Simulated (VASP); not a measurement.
# Ti5H in VASP: relaxation of the atoms with PBE

Aim: the relaxation of the atoms of Ti5H with PBE.

All numbers are computed with VASP 6.6.1; they aren't measurements. Logs are shortened: lines on timing, memory, paths and dates and some standing lists are left out, and cuts for length are marked.

**1. The cell of the first run**

The cell holds a slab with vacuum, 6 atoms: a = 2.938 Å, b = 2.938 Å, c = 24.712 Å, α = 90.00°, β = 90.00°, γ = 120.00°.

**2. Relaxation of the atoms, PBE**

Input file INCAR:

```
SYSTEM = Ti5H
PREC = Accurate ; ENCUT = 520
EDIFF = 1E-7 ; ISMEAR = 0
SIGMA = 0.1 ; LREAL = .False.
LASPH = .True. ; NELM = 80
ALGO = Normal ; ISIF = 2
LWAVE = .False. ; LCHARG = .False.
LDIPOL = .True. ; IDIPOL = 3
DIPOL = 0.5 0.5 0.386 ; GGA = PE
IBRION = 2 ; NSW = 36
EDIFFG = -0.025
```

Input file KPOINTS:

```
regular mesh
0
Gamma
  9 9 1
  0 0 0
```

Input file POSCAR:

```
Ti5H
1.0
    2.9381632086      0.0000000000      0.0000000000
   -1.4690816043      2.5445239791      0.0000000000
    0.0000000000      0.0000000000     24.7117068140
Ti H
5 1
Selective dynamics
Direct
    0.6666666667      0.3333333333      0.1618666015  F F F
    0.3333333333      0.6666666667      0.2559609806  F F F
    0.6666666667      0.3333333333      0.3506708119  F F F
    0.3333333333      0.6666666667      0.4475655916  F F F
    0.6666666667      0.3333333333      0.5346335206  F F F
    1.3333333333      0.6666666667      0.5623553096  F F T
```

Potentials or basis: VASP PAW PBE potentials, release 64 (Ti_sv, H).

The run is started by

```bash
> cat potpaw_PBE.64/Ti_sv/POTCAR potpaw_PBE.64/H/POTCAR > POTCAR
> mpirun -np 1 vasp_std > vasp.out
```

OUTCAR:

```text
SYSTEM = Ti5H
   PREC = Accurate
   ENCUT = 520
   EDIFF = 1E-7
   ISMEAR = 0
   LREAL = .False.
   LASPH = .True.
   NELM = 80
   ISIF = 2
   GGA = PE
   IBRION = 2
   NSW = 36
   EDIFFG = -0.025

 ion  position               nearest neighbor table
   1  0.667  0.333  0.162-   2 2.88   2 2.88   2 2.88
   2  0.333  0.667  0.256-   1 2.88   1 2.88   1 2.88   3 2.89   3 2.89   3 2.89
   3  0.667  0.333  0.351-   2 2.89   2 2.89   2 2.89
   4  0.333  0.667  0.448-   5 2.74   5 2.74   5 2.74
   5  0.667  0.333  0.535-   6 1.83   6 1.83   6 1.83   4 2.74   4 2.74   4 2.74
   6  0.333  0.667  0.562-   5 1.83   5 1.83   5 1.83

  LATTYP: Found a hexagonal cell.
 ALAT       =     2.9381632086
 C/A-ratio  =     8.4105970498

  Lattice vectors:

 A1 = (   2.9381632086,   0.0000000000,   0.0000000000)
 A2 = (  -1.4690816043,   2.5445239791,   0.0000000000)
 A3 = (   0.0000000000,   0.0000000000,  24.7117068140)

Analysis of symmetry for initial positions (statically):
=====================================================================
 Subroutine PRICEL returns:
 Original cell was already a primitive cell.

 Routine SETGRP: Setting up the symmetry group for a
 hexagonal supercell.

 Subroutine GETGRP returns: Found  6 space group operations
 (whereof  6 operations were pure point group operations)
 out of a pool of 24 trial point group operations.

The static configuration has the point symmetry C_3v.

Analysis of symmetry for dynamics (positions and initial velocities):
=====================================================================
 Subroutine PRICEL returns:
 Original cell was already a primitive cell.

 Routine SETGRP: Setting up the symmetry group for a
 hexagonal supercell.

 Subroutine GETGRP returns: Found  6 space group operations
 (whereof  6 operations were pure point group operations)
 out of a pool of 24 trial point group operations.

The dynamic configuration has the point symmetry C_3v.

Analysis of constrained symmetry for selective dynamics:
=====================================================================
 Subroutine PRICEL returns:
 Original cell was already a primitive cell.

 Routine SETGRP: Setting up the symmetry group for a
 hexagonal supercell.

 Subroutine GETGRP returns: Found  6 space group operations
 (whereof  6 operations were pure point group operations)
 out of a pool of 24 trial point group operations.

The constrained configuration has the point symmetry C_3v.

 Subroutine INISYM returns: Found  6 space group operations
 (whereof  6 operations are pure point group operations),
 and found     1 'primitive' translations

----------------------------------------------------------------------------------------

                                     Primitive cell

  volume of cell :     184.7503

  direct lattice vectors                    reciprocal lattice vectors
     2.938163209  0.000000000  0.000000000     0.340348690  0.196500408  0.000000000
    -1.469081604  2.544523979  0.000000000     0.000000000  0.393000816  0.000000000
     0.000000000  0.000000000 24.711706814     0.000000000  0.000000000  0.040466650

  length of vectors
     2.938163209  2.938163209 24.711706814     0.393000816  0.393000816  0.040466650

  position of ions in fractional coordinates (direct lattice)
     0.666666667  0.333333333  0.161866602
     0.333333333  0.666666667  0.255960981
     0.666666667  0.333333333  0.350670812
     0.333333333  0.666666667  0.447565592
     0.666666667  0.333333333  0.534633521
     0.333333333  0.666666667  0.562355310

  ion indices of the primitive-cell ions
   primitive index   ion index
                 1           1
                 2           2
[... 46 lines left out ...]
   number of dos      NEDOS =    301   number of ions     NIONS =      6
   total plane-waves  NPLWV = 110592
   dimension x,y,z NGX =    24 NGY =   24 NGZ =  192
   dimension x,y,z NGXF=    48 NGYF=   48 NGZF=  384
   ions per type =               5   1
   NGX,Y,Z   is equivalent  to a cutoff of  13.58, 13.58, 12.92 a.u.
   NGXF,Y,Z  is equivalent  to a cutoff of  27.16, 27.16, 25.83 a.u.
 SYSTEM =  Ti5H
   PREC   = accura    normal or accurate (medium, high low for compatibility)
   ISTART =      0    job   : 0-new  1-cont  2-samecut
   ICHARG =      2    charge: 1-file 2-atom 10-const
   ISPIN  =      1    spin polarized calculation?
   LNONCOLLINEAR =      F non collinear calculations
   LSORBIT =      F    spin-orbit coupling
   LASPH  =      T    aspherical Exc in radial PAW
   ENCUT  =  520.0 eV  38.22 Ry    6.18 a.u.   5.46  5.46 45.95*2*pi/ulx,y,z
   NELM   =     80;   NELMIN=  2; NELMDL= -5     # of ELM steps
   EDIFF  = 0.1E-06   stopping-criterion for ELM
   LREAL  =      F    real-space projection
   EDIFFG = -.3E-01   stopping-criterion for IOM
   NSW    =     36    number of steps for IOM
   IBRION =      2    ionic relax: 0-MD 1-quasi-New 2-CG
   NFREE  =      1    steps in history (QN), initial steepest desc. (CG)
   ISIF   =      2    stress and relaxation
   ISYM   =      2    0-nonsym 1-usesym 2-fastsym
   POTIM  = 0.5000    time-step for ionic-motion
   TEBEG  =    0.0;   TEEND  =   0.0 temperature during run
   PSTRESS=    0.0 pullay stress
   NELECT =      61.0000    total number of electrons
   NUPDOWN=      -1.0000    fix difference up-down
   EMIN   =  10.00;   EMAX   =-10.00  energy-range for DOS
   EFERMI =   0.00;   METHOD = LEGACY
   ISMEAR =     0;   SIGMA  =   0.10  broadening in eV -4-tet -1-fermi 0-gaus
   EFERMI_NEDOS =   21; number of points for ismear=-14 and -15
   IALGO  =     38    algorithm
   IMIX   =      4    mixing-type and parameters
     AMIX     =   0.40;   BMIX     =  1.00
     AMIX_MAG =   1.60;   BMIX_MAG =  1.00
  volume/ion in A,a.u.               =      30.79       207.79
  Fermi-wavevector in a.u.,A,eV,Ry     =   1.131505  2.138234 17.419579  1.280303
  Thomas-Fermi vector in A             =   2.268204
   LORBIT       =      0    0 simple, 1 ext, 2 COOP (PROOUT), +10 PAW based schemes
   GGA     = PE    functional components
   LHFCALC =     F    Hartree Fock is set to
   AEXX    =    0.0000 exact exchange contribution
   IVDW    =     0    specifies the selected vdW correction
   LEPSILON=     F    determine dielectric tensor
   LRPA    =     F    only Hartree local field effects (RPA)
 conjugate gradient relaxation of ions
 non-spin polarized calculation
 Gauss-broadening in eV      SIGMA  =   0.10
  energy-cutoff  :      520.00
  volume of cell :      184.75
 maximum number of plane-waves:      5059
 NGX is ok and might be reduce to    24

--------------------------------------- Ionic step        1  -------------------------------------------

 number of electron      60.9999991 magnetization

 Free energy of the ion-electron system (eV)
  ---------------------------------------------------
  ext. energy  EPLUGINS =         0.00000000
  ---------------------------------------------------
  free energy    TOTEN  =       -41.63753782 eV

  energy without entropy =      -41.59163243  energy(sigma->0) =      -41.61458512

------------------------ aborting loop because EDIFF is reached ----------------------------------------

  FORCE on cell =-STRESS in cart. coord.  units (eV):
  Direction    XX          YY          ZZ          XY          YZ          ZX
  --------------------------------------------------------------------------------------
  -------------------------------------------------------------------------------------
  Total       -0.1028454     -0.1028454      0.3964994      0.0000000     -0.0000000     -0.0000000
  in kB       -0.8918879     -0.8918879      3.4384911      0.0000000     -0.0000000     -0.0000000
  external PRESSURE =       0.5515718 kB  Pullay stress =       0.0000000 kB
[... 101 lines left out ...]
  FREE ENERGIE OF THE ION-ELECTRON SYSTEM (eV)
  ---------------------------------------------------
  free  energy   TOTEN  =       -41.7891023211 eV

  energy  without entropy=      -41.7429427590  energy(sigma->0) =      -41.76602254

 dipolmoment           0.000000      0.000000     -0.107164 electrons x Angstroem

--------------------------------------- Ionic step        4  -------------------------------------------

 number of electron      60.9999991 magnetization

------------------------ aborting loop because EDIFF is reached ----------------------------------------

 vacuum level on the upper side and lower side of the slab       (xc-potential included)         0.210        -0.232

  FORCE on cell =-STRESS in cart. coord.  units (eV):
  Direction    XX          YY          ZZ          XY          YZ          ZX
  --------------------------------------------------------------------------------------
  -------------------------------------------------------------------------------------
  Total       -1.9198531     -1.9198531     -1.0390499      0.0000000      0.0000000      0.0000000
  in kB      -16.6491999    -16.6491999     -9.0107674      0.0000000      0.0000000      0.0000000
  external PRESSURE =     -14.1030557 kB  Pullay stress =       0.0000000 kB
[... 27 lines left out ...]
--------------------------------------- Ionic step        5  -------------------------------------------

 number of electron      60.9999991 magnetization

 dipolmoment           0.000000      0.000000      0.008632 electrons x Angstroem

 Free energy of the ion-electron system (eV)
  ---------------------------------------------------
  ext. energy  EPLUGINS =         0.00000000
  ---------------------------------------------------
  free energy    TOTEN  =       -41.81822944 eV

  energy without entropy =      -41.77194977  energy(sigma->0) =      -41.79508960

 E-fermi :   1.6880     XC(G=0):  -6.2951

 val. band max:        1.6824417701   @ k =   0.3333   0.1111   0.0000
 cond. band min:       1.6933341708   @ k =   0.3333   0.3333   0.0000
 fundamental gap:      0.0108924007
 Fermi energy:         1.6879754845

 k-point     1 :       0.0000    0.0000    0.0000
  band No.  band energies     occupation
      1     -55.2831      2.00000
      2     -55.2373      2.00000
      3     -55.1257      2.00000
      4     -55.0697      2.00000
      5     -55.0367      2.00000
      6     -31.7681      2.00000
[... 457 lines left out ...]
     35       1.7691      0.25155
     36       1.9628      0.00010

------------------------ aborting loop because EDIFF is reached ----------------------------------------

 vacuum level on the upper side and lower side of the slab       (xc-potential included)        -0.078        -0.327

  FORCE on cell =-STRESS in cart. coord.  units (eV):
  Direction    XX          YY          ZZ          XY          YZ          ZX
  --------------------------------------------------------------------------------------
  -------------------------------------------------------------------------------------
  Total       -1.5145070     -1.5145070     -0.2669739     -0.0000000      0.0000000      0.0000000
  in kB      -13.1339891    -13.1339891     -2.3152299     -0.0000000      0.0000000      0.0000000
  external PRESSURE =      -9.5277361 kB  Pullay stress =       0.0000000 kB
[... 21 lines left out ...]
  FREE ENERGIE OF THE ION-ELECTRON SYSTEM (eV)
  ---------------------------------------------------
  free  energy   TOTEN  =       -41.8182294397 eV

  energy  without entropy=      -41.7719497679  energy(sigma->0) =      -41.79508960

 reached required accuracy - stopping structural energy minimisation

 vacuum level on the upper side and lower side of the slab         6.171         5.913
```

Run time: 15 min. Hardware: 1 thread of Intel Xeon 8481C, shared host; peak memory 0.36 GiB.

Results:

```yaml
Free_energy: -41.8182 eV
Energy_gained_by_relaxing: 30.1 meV/atom
Ionic_steps: 5
Band_gap_on_the_k_mesh: zero (an odd number of electrons rules out a gap without spin polarisation)
```

Step by step:
| step | energy change (eV) | largest force on free atoms (eV/Å) | pressure (GPa) |
| --- | --- | --- | --- |
| 1 | 0.0000 | 1.0322 | 0.06 |
| 2 | -0.0484 | 0.9097 | -0.10 |
| 3 | -0.1516 | 0.4522 | -0.58 |
| 4 | -0.1274 | 0.6167 | -1.41 |
| 5 | -0.1807 | 0.0036 | -0.95 |

Final structure:
```
Ti H
1.0
     2.93816    0.00000    0.00000
    -1.46908    2.54452    0.00000
     0.00000    0.00000   24.71171
Ti H
5 1
Direct
  0.66667 0.33333 0.16187
  0.33333 0.66667 0.25596
  0.66667 0.33333 0.35067
  0.33333 0.66667 0.44757
  0.66667 0.33333 0.53463
  0.33333 0.66667 0.57553
```
